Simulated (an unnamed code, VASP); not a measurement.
Pd: VASP beside the unnamed code

INCAR

```
  ALGO = Normal
  DIPOL = 0.5 0.5 0.500
  EDIFF = 1E-7
  ENCUT = 520
  GGA = PE
  IDIPOL = 3
  ISIF = 2
  ISMEAR = -1
  LASPH = True
  LCHARG = False
  LDIPOL = True
  LREAL = False
  LWAVE = False
  NBANDS = 33
  NELM = 80
  PREC = Accurate
  SIGMA = 0.1
```

Contents of KPOINTS:

```
k-points
0
Gamma
  12 8 1
```

File POSCAR:

```
Pd
1.0
    2.7903171792      0.0000000000      0.0000000000
    0.0000000000      3.9461043981      0.0000000000
    0.0000000000      0.0000000000     27.3916000000
Pd
5
Direct
    0.0000000000      0.0000000000      0.4015830173
    0.5000000000      0.5000000000      0.4476399882
    0.0000000000      0.0000000000      0.4999999997
    0.5000000000      0.5000000000      0.5523600118
    0.0000000000      0.0000000000      0.5984169827
```

Input for the unnamed code:

```yaml
crystal:
  lattice:
    - [2.7903171792, 0.0, 0.0]
    - [0.0, 3.9461043981, 0.0]
    - [0.0, 0.0, 27.3916]
  atoms:
    - { symbol: Pd, position: [0.0, 0.0, 0.4015830173] }
    - { symbol: Pd, position: [0.5, 0.5, 0.4476399882] }
    - { symbol: Pd, position: [0.0, 0.0, 0.4999999997] }
    - { symbol: Pd, position: [0.5, 0.5, 0.5523600118] }
    - { symbol: Pd, position: [0.0, 0.0, 0.5984169827] }
kpoints:
  mp_grid: { grid: [12, 8, 1] }
scf:
  occupations: { method: fermi_dirac, width: 0.1 }
hamiltonian:
  xc: pbe
  pseudopotentials: { kind: all_electron, lapw: { basis_error: 0.001 } }
output:
  forces: true
  stress: true
  eigenvalues: true
efield:
  axis: 3
  amplitude: 0
  dipole_correction: true
```

Alike in both runs: task single point; functional PBE; k mesh 12 × 8 × 1; occupations fermi-dirac, width 0.1 eV; no spin polarisation.

|  | VASP | unnamed code |
| --- | --- | --- |
| version | VASP 6.6.1 | unnamed code |
| potentials or method | VASP PAW PBE potentials, release 64 (Pd), cutoff 520 eV | all-electron LAPW, scalar-relativistic |

The unnamed code gave:

* rms of the force components (eV/Å): 0.004

Question: What did VASP give for the same quantities?

Answer: rms of the force components (eV/Å): 0.009.

Atom by atom the forces differ by 0.006 eV/Å (rms over components). The unnamed code ran all-electron here, and VASP with PAW potentials.

Run times:

- unnamed code: 5.9 min of wall time on 2 threads of an Arm Neoverse V1, started by `dft run input.yaml --threads 2 --pin off --max-ram 5120MiB --backend cpu --events-out ev --progress --plain --runs-dir out`.

Each time is that of a single run on a shared host, so it is rough. A time includes anything else that the run computed. The unnamed code was a development build.
